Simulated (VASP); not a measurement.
# Cd (C2/c) in VASP: further runs

Cd is run at these levels: PBE; tasks: single point.

Program: VASP 6.6.1. These are calculated values, not measurements. Logs are shortened: lines on timing, memory, paths and dates and some standing lists are left out, and cuts for length are marked.

### 1 The cell of the first run

The typed cell holds 2 atoms: a = 3.215 Å, b = 3.215 Å, c = 6.275 Å, α = 102.63°, β = 102.63°, γ = 125.26°.

### 2 Single point, PBE (23.29 Å³/atom)

The input, INCAR:

```
SYSTEM = Cd
PREC = Accurate
ENCUT = 520
EDIFF = 1E-7
ISMEAR = -1
SIGMA = 0.1
LREAL = .FALSE.
LASPH = .TRUE.
NELM = 60
ALGO = Normal
ISIF = 2
LWAVE = .FALSE.
LCHARG = .FALSE.
GGA = PE
NBANDS = 19
```

The input, KPOINTS:

```
regular mesh
0
G
  15 15 7
  0 0 0
```

The input, POSCAR:

```
Cd
1.0
   -2.1849206584      1.8524714879      1.4590323050
    1.8524714879     -2.1849206584      1.4590323050
    4.1893068610      4.1893068610     -2.0679135696
Cd
2
Direct
    0.8748007456      0.1251992544      0.0000000000
    0.8751992544      0.1248007456      0.5000000000
```

Potentials or basis: VASP PAW PBE potentials, release 64 (Cd).

Run with:

```bash
> cat potpaw_PBE.64/Cd/POTCAR > POTCAR
> mpirun -np 1 vasp_std > vasp.out
```

OUTCAR:

```text
SYSTEM = Cd
   PREC = Accurate
   ENCUT = 520
   EDIFF = 1E-7
   ISMEAR = -1
   LREAL = .FALSE.
   LASPH = .TRUE.
   NELM = 60
   ISIF = 2
   GGA = PE

 ion  position               nearest neighbor table
   1  0.875  0.125  0.000-   2 3.12   2 3.12   2 3.14   2 3.14
   2  0.875  0.125  0.500-   1 3.12   1 3.12   1 3.14   1 3.14

  Warning from LATTYP: Got some problem with cell dimensions!
  Tried to take original basis but could not verify dimensions!
  LATTYP: Found a base centered monoclinic cell.
 ALAT       =     2.9556972054
 B/A-ratio  =     1.9317725508
 C/A-ratio  =     1.8676734179
 COS(beta)  =    -0.0051251069

  Lattice vectors:

 A1 = (  -2.1849206584,   1.8524714879,   1.4590323050)
 A2 = (   1.8524714879,  -2.1849206584,   1.4590323050)
 A3 = (   3.8568576905,   3.8568576905,   0.8501510404)

Analysis of symmetry for initial positions (statically):
=====================================================================
 Subroutine PRICEL returns:
 Original cell was already a primitive cell.

 Routine SETGRP: Setting up the symmetry group for a
 base centered monoclinic supercell.

 Subroutine GETGRP returns: Found  4 space group operations
 (whereof  2 operations were pure point group operations)
 out of a pool of  4 trial point group operations.

The static configuration has the point symmetry C_2 .
 The point group associated with its full space group is C_2h.

Analysis of symmetry for dynamics (positions and initial velocities):
=====================================================================
 Subroutine PRICEL returns:
 Original cell was already a primitive cell.

 Routine SETGRP: Setting up the symmetry group for a
 base centered monoclinic supercell.

 Subroutine GETGRP returns: Found  4 space group operations
 (whereof  2 operations were pure point group operations)
 out of a pool of  4 trial point group operations.

The dynamic configuration has the point symmetry C_2 .
 The point group associated with its full space group is C_2h.

 Subroutine INISYM returns: Found  4 space group operations
 (whereof  2 operations are pure point group operations),
 and found     1 'primitive' translations

----------------------------------------------------------------------------------------

                                     Primitive cell

  volume of cell :      46.5802

  direct lattice vectors                    reciprocal lattice vectors
    -2.184920658  1.852471488  1.459032305    -0.034222868  0.213461766  0.363113215
     1.852471488 -2.184920658  1.459032305     0.213461766 -0.034222868  0.363113215
     4.189306861  4.189306861 -2.067913570     0.126463381  0.126463381  0.028815432

  length of vectors
     3.214701256  3.214701256  6.275097647     0.422597134  0.422597134  0.181152706

  position of ions in fractional coordinates (direct lattice)
     0.874800746  0.125199254  1.000000000
     0.875199254  0.124800746  0.500000000

  ion indices of the primitive-cell ions
   primitive index   ion index
                 1           1
                 2           2

----------------------------------------------------------------------------------------

 KPOINTS: regular mesh

Automatic generation of k-mesh.
 Grid dimensions read from file:
 generate k-points for:   15   15    7

 Generating k-lattice:

  Cartesian coordinates                     Fractional coordinates (reciprocal lattice)
    -0.002281525  0.014230784  0.024207548     0.066666667 -0.000000000  0.000000000
     0.014230784 -0.002281525  0.024207548    -0.000000000  0.066666667  0.000000000
     0.018066197  0.018066197  0.004116490    -0.000000000 -0.000000000  0.142857143

  Length of vectors
     0.028173142  0.028173142  0.025878958

  Shift w.r.t. Gamma in fractional coordinates (k-lattice)
     0.000000000  0.000000000  0.000000000

 Subroutine IBZKPT returns following result:
 ===========================================

 Found    424 irreducible k-points:

 Following reciprocal coordinates:
            Coordinates               Weight
  0.000000  0.000000  0.000000      1.000000
  0.066667  0.000000 -0.000000      4.000000
  0.133333  0.000000  0.000000      4.000000
  0.200000  0.000000 -0.000000      4.000000
  0.266667  0.000000  0.000000      4.000000
  0.333333  0.000000 -0.000000      4.000000
[... 16 lines left out ...]
  0.133333  0.133333 -0.000000      2.000000
  0.200000  0.133333 -0.000000      4.000000
 [... further k-points ...]
   k-points           NKPTS =    424   k-points in BZ     NKDIM =    424   number of bands    NBANDS=     19
   number of dos      NEDOS =    301   number of ions     NIONS =      2
   total plane-waves  NPLWV =  27648
   dimension x,y,z NGX =    24 NGY =   24 NGZ =   48
   dimension x,y,z NGXF=    48 NGYF=   48 NGZF=   96
   ions per type =               2
   NGX,Y,Z   is equivalent  to a cutoff of  12.41, 12.41, 12.72 a.u.
   NGXF,Y,Z  is equivalent  to a cutoff of  24.82, 24.82, 25.43 a.u.
 SYSTEM =  Cd
   PREC   = accura    normal or accurate (medium, high low for compatibility)
   ISTART =      0    job   : 0-new  1-cont  2-samecut
   ICHARG =      2    charge: 1-file 2-atom 10-const
   ISPIN  =      1    spin polarized calculation?
   LNONCOLLINEAR =      F non collinear calculations
   LSORBIT =      F    spin-orbit coupling
   LASPH  =      T    aspherical Exc in radial PAW
   ENCUT  =  520.0 eV  38.22 Ry    6.18 a.u.   5.98  5.98 11.67*2*pi/ulx,y,z
   NELM   =     60;   NELMIN=  2; NELMDL= -5     # of ELM steps
   EDIFF  = 0.1E-06   stopping-criterion for ELM
   LREAL  =      F    real-space projection
   EDIFFG = 0.1E-05   stopping-criterion for IOM
   NSW    =      0    number of steps for IOM
   IBRION =     -1    ionic relax: 0-MD 1-quasi-New 2-CG
   NFREE  =      0    steps in history (QN), initial steepest desc. (CG)
   ISIF   =      2    stress and relaxation
   ISYM   =      2    0-nonsym 1-usesym 2-fastsym
   POTIM  = 0.5000    time-step for ionic-motion
   TEBEG  =    0.0;   TEEND  =   0.0 temperature during run
   PSTRESS=    0.0 pullay stress
   NELECT =      24.0000    total number of electrons
   NUPDOWN=      -1.0000    fix difference up-down
   EMIN   =  10.00;   EMAX   =-10.00  energy-range for DOS
   EFERMI =   0.00;   METHOD = LEGACY
   ISMEAR =    -1;   SIGMA  =   0.10  broadening in eV -4-tet -1-fermi 0-gaus
   EFERMI_NEDOS =   21; number of points for ismear=-14 and -15
   IALGO  =     38    algorithm
   IMIX   =      4    mixing-type and parameters
     AMIX     =   0.40;   BMIX     =  1.00
     AMIX_MAG =   1.60;   BMIX_MAG =  1.00
  volume/ion in A,a.u.               =      23.29       157.17
  Fermi-wavevector in a.u.,A,eV,Ry     =   1.312436  2.480145 23.435886  1.722489
  Thomas-Fermi vector in A             =   2.442829
   LORBIT       =      0    0 simple, 1 ext, 2 COOP (PROOUT), +10 PAW based schemes
   GGA     = PE    functional components
   LHFCALC =     F    Hartree Fock is set to
   AEXX    =    0.0000 exact exchange contribution
   IVDW    =     0    specifies the selected vdW correction
   LEPSILON=     F    determine dielectric tensor
   LRPA    =     F    only Hartree local field effects (RPA)
 non-spin polarized calculation
  energy-cutoff  :      520.00
  volume of cell :       46.58
 maximum number of plane-waves:      1281
   NGX = 11   NGY = 11   NGZ = 23

 number of electron      23.9999992 magnetization

 Free energy of the ion-electron system (eV)
  ---------------------------------------------------
  ext. energy  EPLUGINS =         0.00000000
  ---------------------------------------------------
  free energy    TOTEN  =        -1.50147477 eV

  energy without entropy =       -1.48055912  energy(sigma->0) =       -1.49101694

 E-fermi :   2.3468     XC(G=0): -10.6242

 val. band max:        2.3444199414   @ k =  -0.1333   0.0000   0.2857
 cond. band min:       2.3530422755   @ k =  -0.1333  -0.3333   0.2857
 fundamental gap:      0.0086223341
 Fermi energy:         2.3467529550

 k-point     1 :       0.0000    0.0000    0.0000
  band No.  band energies     occupation
      1      -7.1941      2.00000
      2      -6.9963      2.00000
      3      -6.8016      2.00000
      4      -6.6114      2.00000
      5      -6.4119      2.00000
      6      -6.3828      2.00000
[... 11 lines left out ...]
     18      16.9109      0.00000
     19      17.8778      0.00000

 k-point     2 :       0.0667    0.0000   -0.0000
  band No.  band energies     occupation
      1      -7.1389      2.00000
      2      -6.9711      2.00000
      3      -6.7534      2.00000
      4      -6.5997      2.00000
      5      -6.4227      2.00000
      6      -6.3968      2.00000
[... 11 lines left out ...]
     18      17.2307      0.00000
     19      17.2808      0.00000

 k-point     3 :       0.1333    0.0000    0.0000
  band No.  band energies     occupation
      1      -6.9857      2.00000
      2      -6.9148      2.00000
      3      -6.6378      2.00000
      4      -6.6054      2.00000
      5      -6.4340      2.00000
      6      -6.4202      2.00000
[... 11 lines left out ...]
     18      16.3337      0.00000
     19      16.3974      0.00000

 k-point     4 :       0.2000    0.0000   -0.0000
  band No.  band energies     occupation
      1      -6.8847      2.00000
      2      -6.7977      2.00000
      3      -6.6748      2.00000
      4      -6.6241      2.00000
      5      -6.4037      2.00000
      6      -6.3722      2.00000
[... 11 lines left out ...]
     18      13.5418      0.00000
     19      15.6087      0.00000

 k-point     5 :       0.2667    0.0000    0.0000
  band No.  band energies     occupation
      1      -6.9265      2.00000
      2      -6.8253      2.00000
      3      -6.7566      2.00000
      4      -6.7350      2.00000
      5      -6.3460      2.00000
      6      -6.2515      2.00000
[... 11 lines left out ...]
     18      12.3586      0.00000
     19      15.0672      0.00000

 k-point     6 :       0.3333    0.0000   -0.0000
  band No.  band energies     occupation
      1      -7.0097      2.00000
      2      -6.9445      2.00000
      3      -6.8981      2.00000
      4      -6.8922      2.00000
      5      -6.2654      2.00000
      6      -6.1951      2.00000
[... 11 lines left out ...]
     18      11.6316      0.00000
     19      14.6906      0.00000

 k-point     7 :       0.4000    0.0000   -0.0000
  band No.  band energies     occupation
      1      -7.0903      2.00000
      2      -7.0639      2.00000
      3      -7.0100      2.00000
      4      -7.0062      2.00000
      5      -6.2429      2.00000
      6      -6.2230      2.00000
[... 11 lines left out ...]
     18      11.2203      0.00000
     19      14.4553      0.00000

 k-point     8 :       0.4667    0.0000   -0.0000
  band No.  band energies     occupation
      1      -7.1393      2.00000
      2      -7.1392      2.00000
      3      -7.0644      2.00000
      4      -7.0626      2.00000
      5      -6.2386      2.00000
      6      -6.2329      2.00000
[... 256 lines left out ...]
 k-point    20 :      -0.2000    0.0667    0.0000
  band No.  band energies     occupation
      1      -6.9836      2.00000
      2      -6.9032      2.00000
      3      -6.6611      2.00000
      4      -6.6095      2.00000
      5      -6.4467      2.00000
      6      -6.4438      2.00000
[... 11 lines left out ...]
     18      15.4744      0.00000
     19      16.3720      0.00000

 k-point    21 :      -0.1333    0.0667    0.0000
  band No.  band energies     occupation
      1      -7.1361      2.00000
      2      -6.9594      2.00000
      3      -6.7637      2.00000
      4      -6.5671      2.00000
      5      -6.4052      2.00000
      6      -6.4024      2.00000
[... 11 lines left out ...]
     18      16.7130      0.00000
     19      16.8090      0.00000

 k-point    22 :      -0.0667    0.0667    0.0000
  band No.  band energies     occupation
      1      -7.1917      2.00000
      2      -6.9895      2.00000
      3      -6.8058      2.00000
      4      -6.5854      2.00000
      5      -6.3904      2.00000
      6      -6.3868      2.00000
[... 11 lines left out ...]
     18      16.9547      0.00000
     19      17.0824      0.00000

 k-point    23 :       0.1333    0.1333   -0.0000
  band No.  band energies     occupation
      1      -6.9080      2.00000
      2      -6.7968      2.00000
      3      -6.6566      2.00000
      4      -6.5748      2.00000
      5      -6.4941      2.00000
      6      -6.3754      2.00000
[... 11 lines left out ...]
     18      12.8618      0.00000
     19      15.5418      0.00000

 k-point    24 :       0.2000    0.1333   -0.0000
  band No.  band energies     occupation
      1      -6.9909      2.00000
      2      -6.9277      2.00000
      3      -6.7538      2.00000
      4      -6.7040      2.00000
      5      -6.3717      2.00000
      6      -6.3193      2.00000
[... 11 lines left out ...]
     18      11.4642      0.00000
     19      16.1421      0.00000

 [... further k-points ...]

------------------------ aborting loop because EDIFF is reached ----------------------------------------

  FORCE on cell =-STRESS in cart. coord.  units (eV):
  Direction    XX          YY          ZZ          XY          YZ          ZX
  --------------------------------------------------------------------------------------
  -------------------------------------------------------------------------------------
  Total        0.0366040      0.0366040      0.1647120      0.0981627      0.0060133      0.0060133
  in kB        1.2590366      1.2590366      5.6654562      3.3764153      0.2068342      0.2068350
  external PRESSURE =       2.7278431 kB  Pullay stress =       0.0000000 kB

 VOLUME and BASIS-vectors are now :
 -----------------------------------------------------------------------------
  energy-cutoff  :      520.00
  volume of cell :       46.58
      direct lattice vectors                 reciprocal lattice vectors
    -2.184920658  1.852471488  1.459032305    -0.034222868  0.213461766  0.363113215
     1.852471488 -2.184920658  1.459032305     0.213461766 -0.034222868  0.363113215
     4.189306861  4.189306861 -2.067913570     0.126463381  0.126463381  0.028815432

 POSITION                                       TOTAL-FORCE (eV/Angst)
 -----------------------------------------------------------------------------------
     -1.67944      1.34699      1.45903        -0.000030      0.000030      0.000000
      0.41360      3.44326      0.42508         0.000030     -0.000030     -0.000000
 -----------------------------------------------------------------------------------
    total drift:                               -0.000000      0.000000     -0.000000

  FREE ENERGIE OF THE ION-ELECTRON SYSTEM (eV)
  ---------------------------------------------------
  free  energy   TOTEN  =        -1.5014747731 eV

  energy  without entropy=       -1.4805591163  energy(sigma->0) =       -1.49101694
```

Wall time 1.8 min (1 thread of AMD EPYC 9R45 (Zen 5), shared host); peak memory 0.38 GiB.

Results:

```
Free energy            : -1.5015 eV
Pressure               : 0.3 GPa
Band gap on the k mesh : zero (bands 12 and 13 overlap by 3.38 eV)
```

### 3 Single point, PBE (24.22 Å³/atom)

This run uses another cell than the first one, of 24.22 Å³/atom.

The input, INCAR:

```
ALGO     = Normal         # electronic algorithm
EDIFF    = 1E-6           # SCF threshold, eV
ENCUT    = 520            # plane-wave cutoff, eV
GGA      = PE             # functional
ISIF     = 2              # what is computed and relaxed
ISMEAR   = -1             # smearing method
LASPH    = True           # aspherical terms in the spheres
LCHARG   = False          # write CHGCAR
LREAL    = False          # projectors in reciprocal space
LWAVE    = False          # write WAVECAR
NBANDS   = 19             # bands
NELM     = 80             # most SCF steps
PREC     = Accurate       # precision mode
SIGMA    = 0.1            # smearing width, eV
```

The input, KPOINTS:

```
k-points
0
Gamma
  15 15 7
```

The input, POSCAR:

```
Cd
1.0
   -2.2136729116      1.8768489083      1.4782323003
    1.8768489083     -2.2136729116      1.4782323003
    4.2444356418      4.2444356418     -2.0951260793
Cd
2
Direct
    0.8748007456      0.1251992544      0.0000000000
    0.8751992544      0.1248007456      0.5000000000
```

Potentials or basis: VASP PAW PBE potentials, release 64 (Cd).

Run with:

```bash
> cat potpaw_PBE.64/Cd/POTCAR > POTCAR
> mpirun -np 1 vasp_std > vasp.out
```

It took 1.7 min on 1 thread of AMD EPYC 9R45 (Zen 5), shared host; peak memory 0.39 GiB.

The run converged. Its results:

```
Free energy            : -1.4951 eV
Pressure               : -1.3 GPa
Band gap on the k mesh : zero (bands 12 and 13 overlap by 3.37 eV)
```

Stress tensor (GPa, compression positive):
```
-1.19  0.23  0.09
 0.23 -1.19  0.09
 0.09  0.09 -1.52
```

Levels at points of the mesh, in eV from the Fermi level:
```
           k point  band 8  band 9  band 10  band 11  band 12  band 13  band 14  band 15  band 16  band 17
(0.00, 0.00, 0.00)   -8.59   -8.34    -8.10    -8.01    -2.28    -2.25    10.32    11.62    13.21    14.12
```

### 4 Single point, PBE (25.15 Å³/atom)

This run uses another cell than the first one, of 25.15 Å³/atom.

The input, INCAR:

```
SYSTEM = Cd
PREC     = Accurate       ! precision mode
ENCUT    = 520            ! plane-wave cutoff, eV
EDIFF    = 1E-6           ! SCF threshold, eV
ISMEAR   = -1             ! smearing method
SIGMA    = 0.1            ! smearing width, eV
LREAL    = .FALSE.        ! projectors in reciprocal space
LASPH    = .TRUE.         ! aspherical terms in the spheres
NELM     = 60             ! most SCF steps
ALGO     = Normal         ! electronic algorithm
ISIF     = 2              ! what is computed and relaxed
LWAVE    = .FALSE.        ! write WAVECAR
LCHARG   = .FALSE.        ! write CHGCAR
GGA      = PE             ! functional
NBANDS   = 19             ! bands
```

The input, KPOINTS:

```
Automatic mesh
0
G
  15 15 7
  0 0 0
```

The input, POSCAR:

```
Cd
1.0
   -2.2416970627      1.9006090117      1.4969460882
    1.9006090117     -2.2416970627      1.4969460882
    4.2981683794      4.2981683794     -2.1216494783
Cd
2
Direct
    0.8748007456      0.1251992544      0.0000000000
    0.8751992544      0.1248007456      0.5000000000
```

Run with:

```bash
> cat potpaw_PBE.64/Cd/POTCAR > POTCAR
> mpirun -np 1 vasp_std > vasp.out
```

Wall time 2.4 min (1 thread of AMD EPYC 9R45 (Zen 5), shared host); peak memory 0.41 GiB.

It converged, with:

```yaml
Free_energy: -1.4729 eV
Pressure: -2.5 GPa
Band_gap_on_the_k_mesh: zero (bands 12 and 13 overlap by 3.20 eV)
```

Stress tensor (GPa, compression positive):
```
-2.17  0.15  0.13
 0.15 -2.17  0.13
 0.13  0.13 -3.07
```

Levels at points of the mesh, in eV from the Fermi level:
```tsv
k point	band 10	band 11	band 12	band 13	band 14	band 15
(0.00, 0.00, 0.00)	-8.10	-7.78	-2.31	-2.11	10.08	11.35
```

### 5 The runs side by side

```tsv
cell	gap on the mesh (eV)	pressure (GPa)
a = 3.215, b = 3.215, c = 6.275 Å, angles 102.6, 102.6, 125.3°, 2 atoms	none	0.3
a = 3.257, b = 3.257, c = 6.358 Å, angles 102.6, 102.6, 125.3°, 2 atoms	none	-1.3
a = 3.298, b = 3.298, c = 6.438 Å, angles 102.6, 102.6, 125.3°, 2 atoms	none	-2.5
```

Alike in all rows: task single point; level PBE; potentials or basis VASP PAW PBE potentials, release 64 (Cd); no spin polarisation; k mesh 15 × 15 × 7; cutoff (eV) 520; smearing fermi-dirac 0.1 eV.

Total energies depend on the potentials used, so only differences within one code and one set of settings carry meaning.

The gap in the log of VASP goes by the Fermi energy; the results here count the filled bands.